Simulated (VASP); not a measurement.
Crystal: GaP.

```
CELL_PARAMETERS angstrom
0.07912 2.72276 2.72276
2.72276 0.07912 2.72276
2.72276 2.72276 0.07912
ATOMIC_POSITIONS crystal
Ga 0.00206 0.00206 0.00206
P 0.24794 0.24794 0.24794
```

This cell differs from its parent crystal: epitaxial 111 strain -3.0%.

Base run:

| Item | Value |
| --- | --- |
| Program | VASP 6.6.1 |
| Functional | r2SCAN |
| Potentials or basis | VASP PAW PBE potentials, release 64 (Ga_d, P) |
| Cutoff | 520 eV |
| k mesh | 8 × 8 × 8 |
| Occupations | gaussian, width 0.01 eV |
| Spin | no spin polarisation |

Its results: band gap on the k mesh 1.50 eV (least direct gap 2.41 eV); pressure 4.7 GPa; largest force 0.006 eV/Å.

**Question.** The run is repeated on the same cell with these changes: functional from r2SCAN to PBE; occupations from gaussian, width 0.01 eV to fermi-dirac, width 0.02 eV. What comes out?

**Answer.** Band gap on the k mesh 1.25 eV (least direct gap 1.92 eV); pressure 7.0 GPa; largest force 0.032 eV/Å.

Caveats: the cell stands under pressure; the PAW data sets were made with another functional, which shifts forces and pressure a little (at least some runs).

A k mesh can miss the band edges.

Wall times with 2 atoms in the input: PBE single point, 73 s; r2SCAN single point, 4.7 min. They ran on one MPI rank of Intel Xeon 8259CL. Launch command: `mpirun -np 1 vasp_std > vasp.out`. The times give a sense of scale, and aren't a controlled comparison. The hosts were shared with other jobs.
